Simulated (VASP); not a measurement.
# SiSnCl2 in VASP: a series of runs

The runs below take SiSnCl2 through single point, with PBEsol.

All numbers are computed with VASP 6.6.1; they aren't measurements. Logs are shortened: lines on timing, memory, paths and dates and some standing lists are left out, and cuts for length are marked.

### Step 1. The cell of the first run

The cell holds a slab with vacuum, 4 atoms: a = 4.346 Å, b = 4.346 Å, c = 34.100 Å, α = 90.00°, β = 90.00°, γ = 120.00°.

### Step 2. Single point, PBEsol

INCAR reads:

```
ALGO = Normal
DIPOL = 0.5 0.5 0.291
EDIFF = 1E-6
ENCUT = 400
GGA = PS
GGA_COMPAT = False
IDIPOL = 3
ISIF = 2
ISMEAR = 0
LASPH = True
LCHARG = True
LDIPOL = True
LELF = True
LREAL = False
LVACPOTAV = True
LVHAR = True
LWAVE = False
NBANDS = 24
NELM = 120
NELMDL = -8
PREC = Accurate
SIGMA = 0.01
```

KPOINTS reads:

```
k-points
0
Gamma
  6 6 1
```

POSCAR reads:

```
SiSnCl2
1.0
    4.3456963783      0.0000000000      0.0000000000
   -2.1728481891      3.7634834607      0.0000000000
    0.0000000000      0.0000000000     34.1002666640
Si Sn Cl
1 1 2
Direct
    0.3333333333      0.6666666667      0.3039053319
    0.6666666667      0.3333333333      0.2821428921
    0.3333333333      0.6666666667      0.3649452065
    0.6666666667      0.3333333333      0.2136484883
```

Potentials or basis: VASP PAW PBE potentials, release 64 (Si, Sn_d, Cl).

The run is started by

```sh
> cat potpaw_PBE.64/Si/POTCAR potpaw_PBE.64/Sn_d/POTCAR potpaw_PBE.64/Cl/POTCAR > POTCAR
> mpirun -np 1 vasp_std > vasp.out
```

OUTCAR:

```text
EDIFF = 1E-6
   ENCUT = 400
   GGA = PS
   ISIF = 2
   ISMEAR = 0
   LASPH = True
   LREAL = False
   NELM = 120
   NELMDL = -8
   PREC = Accurate

 ion  position               nearest neighbor table
   1  0.333  0.667  0.304-   3 2.08   2 2.62   2 2.62   2 2.62
   2  0.667  0.333  0.282-   4 2.34   1 2.62   1 2.62   1 2.62
   3  0.333  0.667  0.365-   1 2.08
   4  0.667  0.333  0.214-   2 2.34

  LATTYP: Found a hexagonal cell.
 ALAT       =     4.3456963783
 C/A-ratio  =     7.8469050057

  Lattice vectors:

 A1 = (   4.3456963783,   0.0000000000,   0.0000000000)
 A2 = (  -2.1728481891,   3.7634834607,   0.0000000000)
 A3 = (   0.0000000000,   0.0000000000,  34.1002666640)

Analysis of symmetry for initial positions (statically):
=====================================================================
 Subroutine PRICEL returns:
 Original cell was already a primitive cell.

 Routine SETGRP: Setting up the symmetry group for a
 hexagonal supercell.

 Subroutine GETGRP returns: Found  6 space group operations
 (whereof  6 operations were pure point group operations)
 out of a pool of 24 trial point group operations.

The static configuration has the point symmetry C_3v.

Analysis of symmetry for dynamics (positions and initial velocities):
=====================================================================
 Subroutine PRICEL returns:
 Original cell was already a primitive cell.

 Routine SETGRP: Setting up the symmetry group for a
 hexagonal supercell.

 Subroutine GETGRP returns: Found  6 space group operations
 (whereof  6 operations were pure point group operations)
 out of a pool of 24 trial point group operations.

The dynamic configuration has the point symmetry C_3v.

 Subroutine INISYM returns: Found  6 space group operations
 (whereof  6 operations are pure point group operations),
 and found     1 'primitive' translations

----------------------------------------------------------------------------------------

                                     Primitive cell

  volume of cell :     557.7084

  direct lattice vectors                    reciprocal lattice vectors
     4.345696378  0.000000000  0.000000000     0.230112717  0.132855639  0.000000000
    -2.172848189  3.763483461  0.000000000     0.000000000  0.265711278  0.000000000
     0.000000000  0.000000000 34.100266664     0.000000000  0.000000000  0.029325284

  length of vectors
     4.345696378  4.345696378 34.100266664     0.265711278  0.265711278  0.029325284

  position of ions in fractional coordinates (direct lattice)
     0.333333333  0.666666667  0.303905332
     0.666666667  0.333333333  0.282142892
     0.333333333  0.666666667  0.364945207
     0.666666667  0.333333333  0.213648488

  ion indices of the primitive-cell ions
   primitive index   ion index
                 1           1
                 2           2
                 3           3
                 4           4

----------------------------------------------------------------------------------------

 KPOINTS: k-points

Automatic generation of k-mesh.
 Grid dimensions read from file:
 generate k-points for:    6    6    1

 Generating k-lattice:

  Cartesian coordinates                     Fractional coordinates (reciprocal lattice)
     0.038352119  0.022142606  0.000000000     0.166666667  0.000000000  0.000000000
     0.000000000  0.044285213  0.000000000     0.000000000  0.166666667  0.000000000
     0.000000000  0.000000000  0.029325284     0.000000000  0.000000000  1.000000000

  Length of vectors
     0.044285213  0.044285213  0.029325284

  Shift w.r.t. Gamma in fractional coordinates (k-lattice)
     0.000000000  0.000000000  0.000000000

 Subroutine IBZKPT returns following result:
 ===========================================

 Found      7 irreducible k-points:

 Following reciprocal coordinates:
            Coordinates               Weight
  0.000000  0.000000  0.000000      1.000000
  0.166667  0.000000  0.000000      6.000000
  0.333333 -0.000000  0.000000      6.000000
  0.500000  0.000000  0.000000      3.000000
  0.166667  0.166667  0.000000      6.000000
  0.333333  0.166667  0.000000     12.000000
  0.333333  0.333333  0.000000      2.000000
   k-points           NKPTS =      7   k-points in BZ     NKDIM =      7   number of bands    NBANDS=     24
   number of dos      NEDOS =    301   number of ions     NIONS =      4
   total plane-waves  NPLWV = 175616
   dimension x,y,z NGX =    28 NGY =   28 NGZ =  224
   dimension x,y,z NGXF=    56 NGYF=   56 NGZF=  448
   ions per type =               1   1   2
   NGX,Y,Z   is equivalent  to a cutoff of  10.71, 10.71, 10.92 a.u.
   NGXF,Y,Z  is equivalent  to a cutoff of  21.42, 21.42, 21.84 a.u.
 SYSTEM =  unknown system
   PREC   = accura    normal or accurate (medium, high low for compatibility)
   ISTART =      0    job   : 0-new  1-cont  2-samecut
   ICHARG =      2    charge: 1-file 2-atom 10-const
   ISPIN  =      1    spin polarized calculation?
   LNONCOLLINEAR =      F non collinear calculations
   LSORBIT =      F    spin-orbit coupling
   LASPH  =      T    aspherical Exc in radial PAW
   ENCUT  =  400.0 eV  29.40 Ry    5.42 a.u.   7.09  7.09 55.61*2*pi/ulx,y,z
   NELM   =    120;   NELMIN=  2; NELMDL= -8     # of ELM steps
   EDIFF  = 0.1E-05   stopping-criterion for ELM
   LREAL  =      F    real-space projection
   EDIFFG = 0.1E-04   stopping-criterion for IOM
   NSW    =      0    number of steps for IOM
   IBRION =     -1    ionic relax: 0-MD 1-quasi-New 2-CG
   NFREE  =      0    steps in history (QN), initial steepest desc. (CG)
   ISIF   =      2    stress and relaxation
   ISYM   =      2    0-nonsym 1-usesym 2-fastsym
   POTIM  = 0.5000    time-step for ionic-motion
   TEBEG  =    0.0;   TEEND  =   0.0 temperature during run
   PSTRESS=    0.0 pullay stress
   NELECT =      32.0000    total number of electrons
   NUPDOWN=      -1.0000    fix difference up-down
   EMIN   =  10.00;   EMAX   =-10.00  energy-range for DOS
   EFERMI =   0.00;   METHOD = LEGACY
   ISMEAR =     0;   SIGMA  =   0.01  broadening in eV -4-tet -1-fermi 0-gaus
   EFERMI_NEDOS =   21; number of points for ismear=-14 and -15
   IALGO  =     38    algorithm
   IMIX   =      4    mixing-type and parameters
     AMIX     =   0.40;   BMIX     =  1.00
     AMIX_MAG =   1.60;   BMIX_MAG =  1.00
  volume/ion in A,a.u.               =     139.43       940.90
  Fermi-wavevector in a.u.,A,eV,Ry     =   0.631426  1.193222  5.424626  0.398699
  Thomas-Fermi vector in A             =   1.694397
   LORBIT       =      0    0 simple, 1 ext, 2 COOP (PROOUT), +10 PAW based schemes
   GGA     = PS    functional components
   LHFCALC =     F    Hartree Fock is set to
   AEXX    =    0.0000 exact exchange contribution
   IVDW    =     0    specifies the selected vdW correction
   LEPSILON=     F    determine dielectric tensor
   LRPA    =     F    only Hartree local field effects (RPA)
 non-spin polarized calculation
 Gauss-broadening in eV      SIGMA  =   0.01
  energy-cutoff  :      400.00
  volume of cell :      557.71
 maximum number of plane-waves:     10173
   NGX = 15   NGY = 15   NGZ =111

 dipolmoment           0.000000      0.000000      0.000006 electrons x Angstroem

 number of electron      31.9999987 magnetization

 dipolmoment           0.000000      0.000000     -0.092532 electrons x Angstroem

 Free energy of the ion-electron system (eV)
  ---------------------------------------------------
  ext. energy  EPLUGINS =         0.00000000
  ---------------------------------------------------
  free energy    TOTEN  =       -16.08256168 eV

  energy without entropy =      -16.08256168  energy(sigma->0) =      -16.08256168

 E-fermi :  -4.1725     XC(G=0):  -2.0154

 val. band max:       -4.2295687877   @ k =   0.0000   0.0000   0.0000
 cond. band min:      -3.5846162482   @ k =   0.0000   0.0000   0.0000
 fundamental gap:      0.6449525395
 Fermi energy:        -4.1724525812

 k-point     1 :       0.0000    0.0000    0.0000
  band No.  band energies     occupation
      1     -25.4242      2.00000
      2     -25.2963      2.00000
      3     -25.2963      2.00000
      4     -25.2644      2.00000
      5     -25.2644      2.00000
      6     -20.0417      2.00000
[... 16 lines left out ...]
     23       1.5283      0.00000
     24       1.8670      0.00000

 k-point     2 :       0.1667    0.0000    0.0000
  band No.  band energies     occupation
      1     -25.4219      2.00000
      2     -25.2983      2.00000
      3     -25.2953      2.00000
      4     -25.2649      2.00000
      5     -25.2616      2.00000
      6     -20.0202      2.00000
[... 16 lines left out ...]
     23       1.6813      0.00000
     24       2.0181      0.00000

 k-point     3 :       0.3333   -0.0000    0.0000
  band No.  band energies     occupation
      1     -25.4174      2.00000
      2     -25.3023      2.00000
      3     -25.2940      2.00000
      4     -25.2660      2.00000
      5     -25.2555      2.00000
      6     -19.9770      2.00000
[... 16 lines left out ...]
     23       2.5055      0.00000
     24       2.6660      0.00000

 k-point     4 :       0.5000    0.0000    0.0000
  band No.  band energies     occupation
      1     -25.4151      2.00000
      2     -25.3044      2.00000
      3     -25.2936      2.00000
      4     -25.2665      2.00000
      5     -25.2522      2.00000
      6     -19.9552      2.00000
[... 16 lines left out ...]
     23       3.3809      0.00000
     24       3.9054      0.00000

 k-point     5 :       0.1667    0.1667    0.0000
  band No.  band energies     occupation
      1     -25.4185      2.00000
      2     -25.3010      2.00000
      3     -25.2947      2.00000
      4     -25.2650      2.00000
      5     -25.2579      2.00000
      6     -19.9879      2.00000
[... 16 lines left out ...]
     23       2.2935      0.00000
     24       2.6114      0.00000

 k-point     6 :       0.3333    0.1667    0.0000
  band No.  band energies     occupation
      1     -25.4149      2.00000
      2     -25.3034      2.00000
      3     -25.2946      2.00000
      4     -25.2645      2.00000
      5     -25.2545      2.00000
      6     -19.9553      2.00000
[... 16 lines left out ...]
     23       3.3520      0.00000
     24       3.5298      0.00000

 k-point     7 :       0.3333    0.3333    0.0000
  band No.  band energies     occupation
      1     -25.4136      2.00000
      2     -25.3031      2.00000
      3     -25.2955      2.00000
      4     -25.2613      2.00000
      5     -25.2567      2.00000
      6     -19.9445      2.00000
[... 16 lines left out ...]
     23       3.7223      0.00000
     24       3.7337      0.00000

------------------------ aborting loop because EDIFF is reached ----------------------------------------

  FORCE on cell =-STRESS in cart. coord.  units (eV):
  Direction    XX          YY          ZZ          XY          YZ          ZX
  --------------------------------------------------------------------------------------
  -------------------------------------------------------------------------------------
  Total       -0.0926906     -0.0926906     -0.1797732     -0.0000000      0.0000000     -0.0000000
  in kB       -0.2662803     -0.2662803     -0.5164501     -0.0000000      0.0000000     -0.0000000
  external PRESSURE =      -0.3496702 kB  Pullay stress =       0.0000000 kB

 VOLUME and BASIS-vectors are now :
 -----------------------------------------------------------------------------
  energy-cutoff  :      400.00
  volume of cell :      557.71
      direct lattice vectors                 reciprocal lattice vectors
     4.345696378  0.000000000  0.000000000     0.230112717  0.132855639  0.000000000
    -2.172848189  3.763483461  0.000000000     0.000000000  0.265711278  0.000000000
     0.000000000  0.000000000 34.100266664     0.000000000  0.000000000  0.029325284

 POSITION                                       TOTAL-FORCE (eV/Angst)
 -----------------------------------------------------------------------------------
     -0.00000      2.50899     10.36325         0.000000     -0.000000     -0.022855
      2.17285      1.25449      9.62115        -0.000000     -0.000000     -0.007874
     -0.00000      2.50899     12.44473        -0.000000      0.000000     -0.008932
      2.17285      1.25449      7.28547         0.000000      0.000000      0.039661
 -----------------------------------------------------------------------------------
    total drift:                                0.000001      0.000001     -0.001687

  FREE ENERGIE OF THE ION-ELECTRON SYSTEM (eV)
  ---------------------------------------------------
  free  energy   TOTEN  =       -16.0825616789 eV

  energy  without entropy=      -16.0825616789  energy(sigma->0) =      -16.08256168

 vacuum level on the upper side and lower side of the slab         1.251         2.275
```

Wall time 2.4 min (1 thread of Intel Xeon (Emerald Rapids), shared host); peak memory 0.46 GiB.

What came out:

```yaml
Free_energy: -16.0826 eV
Largest_force: 0.040 eV/Å
Band_gap_on_the_k_mesh: 0.65 eV
```

Forces in eV/Å, atoms in the order of the input:
```
Si   0.000  0.000 -0.023
Sn   0.000  0.000 -0.008
Cl   0.000  0.000 -0.009
Cl   0.000  0.000  0.040
```

Levels at points of the mesh, in eV from the valence-band top:
```tsv
k point	band 14	band 15	band 16	band 17	band 18	band 19
(0.00, 0.00, 0.00)	-1.99	0.00	0.00	0.64	1.97	3.35
(0.50, 0.00, 0.00)	-2.30	-2.26	-0.90	1.44	3.10	3.82
```

Caveat: the PAW data sets were made with another functional, which shifts forces and pressure a little; spin-orbit coupling is left out, which moves the levels of the heavy elements.

### Step 3. Single point, PBEsol

INCAR reads:

```
  ALGO = Normal
  DIPOL = 0.5 0.5 0.291
  EDIFF = 1E-6
  ENCUT = 400
  GGA = PS
  GGA_COMPAT = F
  IDIPOL = 3
  ISIF = 2
  ISMEAR = 1
  LASPH = T
  LCHARG = F
  LDIPOL = T
  LREAL = F
  LWAVE = F
  NBANDS = 24
  NELM = 120
  NELMDL = -8
  PREC = Accurate
  SIGMA = 0.5
```

KPOINTS is that of step 2.

POSCAR is that of step 2.

Potentials or basis: VASP PAW PBE potentials, release 64 (Si, Sn_d, Cl).

The run is started by

```sh
> cat potpaw_PBE.64/Si/POTCAR potpaw_PBE.64/Sn_d/POTCAR potpaw_PBE.64/Cl/POTCAR > POTCAR
> mpirun -np 1 vasp_std > vasp.out
```

OUTCAR:

```text
EDIFF = 1E-6
   ENCUT = 400
   GGA = PS
   ISIF = 2
   ISMEAR = 1
   LASPH = T
   LREAL = F
   NELM = 120
   NELMDL = -8
   PREC = Accurate

 ion  position               nearest neighbor table
   1  0.333  0.667  0.304-   3 2.08   2 2.62   2 2.62   2 2.62
   2  0.667  0.333  0.282-   4 2.34   1 2.62   1 2.62   1 2.62
   3  0.333  0.667  0.365-   1 2.08
   4  0.667  0.333  0.214-   2 2.34

  LATTYP: Found a hexagonal cell.
 ALAT       =     4.3456963783
 C/A-ratio  =     7.8469050057

[... 372 lines left out ...]
  --------------------------------------------------------------------------------------
  -------------------------------------------------------------------------------------
  Total       -0.1033223     -0.1033223     -0.1831093     -0.0000000      0.0000000     -0.0000000
  in kB       -0.2968230     -0.2968230     -0.5260341     -0.0000000      0.0000000     -0.0000000
  external PRESSURE =      -0.3732267 kB  Pullay stress =       0.0000000 kB

 VOLUME and BASIS-vectors are now :
 -----------------------------------------------------------------------------
  energy-cutoff  :      400.00
  volume of cell :      557.71
      direct lattice vectors                 reciprocal lattice vectors
     4.345696378  0.000000000  0.000000000     0.230112717  0.132855639  0.000000000
    -2.172848189  3.763483461  0.000000000     0.000000000  0.265711278  0.000000000
     0.000000000  0.000000000 34.100266664     0.000000000  0.000000000  0.029325284

 POSITION                                       TOTAL-FORCE (eV/Angst)
 -----------------------------------------------------------------------------------
     -0.00000      2.50899     10.36325        -0.000000     -0.000000     -0.019084
      2.17285      1.25449      9.62115        -0.000000      0.000000     -0.013759
     -0.00000      2.50899     12.44473         0.000000      0.000000     -0.009165
      2.17285      1.25449      7.28547        -0.000000      0.000000      0.042008
 -----------------------------------------------------------------------------------
    total drift:                                0.000001      0.000001     -0.001690

  FREE ENERGIE OF THE ION-ELECTRON SYSTEM (eV)
  ---------------------------------------------------
  free  energy   TOTEN  =       -16.0770310467 eV

  energy  without entropy=      -16.0898473119  energy(sigma->0) =      -16.08130314

 vacuum level on the upper side and lower side of the slab         1.241         2.269
```

OSZICAR:

```text
N       E                     dE             d eps       ncg     rms          rms(c)
DAV:   1     0.228106168603E+03    0.22811E+03   -0.10586E+04   392   0.789E+02
DAV:   2     0.209466825197E+02   -0.20716E+03   -0.20121E+03   480   0.200E+02
DAV:   3    -0.150520368016E+02   -0.35999E+02   -0.35571E+02   424   0.883E+01
[... 18 lines left out ...]
DAV:  22    -0.160770244515E+02   -0.61507E-05   -0.97066E-08   312   0.149E-03    0.362E-04
DAV:  23    -0.160770269819E+02   -0.25304E-05   -0.38232E-08   296   0.903E-04    0.445E-04
DAV:  24    -0.160770292274E+02   -0.22455E-05   -0.31729E-08   280   0.781E-04    0.155E-04
DAV:  25    -0.160770302889E+02   -0.10615E-05   -0.14073E-08   288   0.533E-04    0.179E-04
DAV:  26    -0.160770310467E+02   -0.75779E-06   -0.89778E-09   272   0.411E-04
   1 F= -.16077031E+02 E0= -.16081303E+02  d E =0.128163E-01
```

stdout:

```text
POSCAR found type information on POSCAR SiSnCl
 POSCAR found :  3 types and       4 ions
 scaLAPACK will be used
 -----------------------------------------------------------------------------
|                                                                             |
|                                                                             |
|     You enforced a specific xc type in the INCAR file but a different       |
|     I HOPE YOU KNOW WHAT YOU ARE DOING!                                     |
|                                                                             |
 -----------------------------------------------------------------------------

 LDA part: xc-table for (Slater+PW92), standard interpolation
 POSCAR, INCAR and KPOINTS ok, starting setup
 FFT: planning ... GRIDC
 FFT: planning ... GRID_SOFT
 FFT: planning ... GRID
 WAVECAR not read
 entering main loop
```

Wall time 2 min (1 thread of Intel Xeon 8481C, shared host); peak memory 0.45 GiB.

What came out:

* Free energy: -16.0770 eV
* Largest force: 0.042 eV/Å
* Band gap on the k mesh: 0.64 eV

Forces on the atoms (eV/Å):
```
Si   0.000  0.000 -0.019
Sn   0.000  0.000 -0.014
Cl   0.000  0.000 -0.009
Cl   0.000  0.000  0.042
```

Caveat: the PAW data sets were made with another functional, which shifts forces and pressure a little; spin-orbit coupling is left out, which moves the levels of the heavy elements.
